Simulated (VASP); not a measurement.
GaN:

```xyz
2
Lattice="0.0000 2.2535 2.2535 2.2535 0.0000 2.2535 2.2535 2.2535 0.0000" Properties=species:S:1:pos:R:3 pbc="T T T"
Ga    0.0000    0.0000    0.0000
N     1.1268    1.1268    1.1268
```

Base run:

| Property | Result |
| --- | --- |
| Program | VASP 6.6.1 |
| Functional | r2SCAN |
| Dispersion | rVV10 |
| Potentials or basis | VASP PAW PBE potentials, release 64 (Ga_d, N_h) |
| Cutoff | 1460 eV |
| k mesh | 10 × 10 × 10 |
| Occupations | fermi-dirac, width 0.05 eV |
| Spin | no spin polarisation |

Its results: band gap on the k mesh 2.08 eV; pressure -1.5 GPa.

Task: The run is repeated on the same cell with these changes: dispersion from rVV10 to none. What comes out?

Result: Band gap on the k mesh 2.12 eV; pressure -0.1 GPa.

Dispersion adds attraction, which lowers the pressure at fixed volume.

Caveats: the PAW data sets were made with another functional, which shifts forces and pressure a little.

Cost: of two timed runs behind this (inputs of 2 atoms), the shorter took 4.2 min of wall time and the longer 7.6 min, on one MPI rank of AMD EPYC 7R13 (Zen 3) or Intel Xeon Platinum 8375C (Ice Lake). For example: r2SCAN single point, 4.2 min. The hosts were shared, so the times are rough.
